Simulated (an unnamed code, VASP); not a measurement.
# One calculation of RbH6Pt, two programs

File INCAR:

```
SYSTEM = RbH6Pt
PREC = Accurate
ENCUT = 600
EDIFF = 1E-6
ISMEAR = 0
SIGMA = 0.1
LREAL = .FALSE.
LASPH = .TRUE.
NELM = 100
ALGO = Normal
ISIF = 3
LWAVE = .FALSE.
LCHARG = .FALSE.
GGA = PE
IBRION = 2
NSW = 90
EDIFFG = -0.04
```

Contents of KPOINTS:

```
Automatic mesh
0
G
  6 6 4
  0 0 0
```

The input POSCAR:

```
RbH6Pt
1.0
    4.5337683500      0.0000000000      0.0000000000
   -2.2668841800      3.9263585700      0.0000000000
    0.0000000000      0.0000000000      5.3713102600
Rb H Pt
1 6 1
Direct
    0.0000000000      0.0000000000      0.0000000000
    0.5821506100      0.4178493900      0.0000000000
    0.5821506100      0.1643012200      0.0000000000
    0.8356987800      0.4178493900      0.0000000000
    0.4178493900      0.5821506100      0.0000000000
    0.4178493900      0.8356987800      0.0000000000
    0.1643012200      0.5821506100      0.0000000000
    0.0000000000      0.0000000000      0.5000000000
```

Input for the unnamed code:

```yaml
crystal:
  lattice:
    - [4.53376835, 0.0, 0.0]
    - [-2.26688418, 3.92635857, 0.0]
    - [0.0, 0.0, 5.37131026]
  atoms:
    - { symbol: Rb, position: [0.0, 0.0, 0.0] }
    - { symbol: H, position: [0.58215061, 0.41784939, 0.0] }
    - { symbol: H, position: [0.58215061, 0.16430122, 0.0] }
    - { symbol: H, position: [0.83569878, 0.41784939, 0.0] }
    - { symbol: H, position: [0.41784939, 0.58215061, 0.0] }
    - { symbol: H, position: [0.41784939, 0.83569878, 0.0] }
    - { symbol: H, position: [0.16430122, 0.58215061, 0.0] }
    - { symbol: Pt, position: [0.0, 0.0, 0.5] }
basis:
  ecutwfc: 420
kpoints:
  mp_grid: { grid: [6, 6, 4] }
hamiltonian:
  xc: pbe
scf:
  occupations: { method: gaussian, width: 0.1 }
  lower_state_search: "off"
output:
  forces: true
  stress: true
  eigenvalues: true
relax:
  adjacent_minimum: "off"
  f_tol: 0.04
  max_steps: 70
  cell: { stress_tol: 0.4 }
```

Alike in both runs: task relaxation of cell and atoms; functional PBE; k mesh 6 × 6 × 4; occupations gaussian, width 0.1 eV; no spin polarisation.

```csv
,VASP,unnamed code
version,VASP 6.6.1,unnamed code
potentials or method,"VASP PAW PBE potentials, release 64 (Rb_sv, H, Pt)","scalar-relativistic, plane waves, PAW"
plane-wave cutoff (eV),600,420
valence electrons in the cell,25,33
```

The unnamed code gave:

| Property | Result |
| --- | --- |
| gap on the k mesh at the Fermi level, each at its own relaxed structure (eV) | none |
| relaxed volume (Å³/atom) | 32.59 |
| relaxed length of the cell vector where the two differ most in proportion (Å) | 7.170 |

Q: What did VASP give for the same quantities?

A: gap on the k mesh at the Fermi level, each at its own relaxed structure (eV): none; relaxed volume (Å³/atom): 24.18; relaxed length of the cell vector where the two differ most in proportion (Å): 6.220.

A gap of «none» marks a metal or a gap that the smearing closes. One of these differences is far larger than is usual between the two programs; its cause wasn't traced. VASP's potentials hold 25 valence electrons a cell and the unnamed code's 33, so a difference there can come from the potentials and not from the codes.

Neither program's run includes spin-orbit coupling. Noted on VASP's run: the volume moved by over 15 %.

Cost of the runs:

|  | unnamed code | VASP |
| --- | --- | --- |
| wall time | 107 s | not given |
| run on | 1 thread | 1 core |
| processor | Arm Neoverse V1 | virtual AMD Turin |
| launch command | `dft run input.yaml --threads 1 --pin off --max-ram 2560MiB --backend cpu --events-out ev --progress --plain --runs-dir out` | `mpirun -np 1 vasp_std > vasp.out` |

Each run was timed once on a host shared with other jobs, which can slow it. The unnamed code's time covers its whole relaxation, of 20 steps. The unnamed code was a development build. These times show the scale of the cost.
